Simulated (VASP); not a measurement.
ErCl, 2 atoms in the cell. Symmetry: F-43m, No. 216, cubic system. Conventional cell: a = 6.152 Å, b = 6.152 Å, c = 6.152 Å, α = 90.00°, β = 90.00°, γ = 90.00°. Within 3.5 Å of Er (site symmetry -43m) lie 4 Cl at 2.66 Å. Within 3.5 Å of Cl (site symmetry -43m) lie 4 Er at 2.66 Å. The cell was built from a structure type or drawn by symmetry, and may not be a known phase.

| Property | Result |
| --- | --- |
| Program | VASP 6.6.1 |
| Task | single point |
| Functional | PBE |
| Potentials or basis | VASP PAW PBE potentials, release 64 (Er, Cl) |
| Cutoff | 600 eV |
| k mesh | 6 × 6 × 6 |
| Occupations | gaussian, width 0.1 eV |
| Spin | no spin polarisation |
| Dipole correction | no |
| Further INCAR settings | ALGO = Normal; EDIFF = 1e-06; NBANDS = 22 |

Potentials or basis: VASP PAW PBE potentials, release 64 (Er, Cl).

Run with:

```console
$ cat potpaw_PBE.64/Er/POTCAR potpaw_PBE.64/Cl/POTCAR > POTCAR
$ mpirun -np 1 vasp_std > vasp.out
```

Hardware: 1 thread of Intel Xeon 8259CL, with other jobs on the host.

**Question.** Estimate the wall time of this run.

**Answer.** Run time: 80 s on 1 thread of Intel Xeon 8259CL, on a shared host, peak memory 0.22 GiB. Counts: scf iterations 29, k points 16.
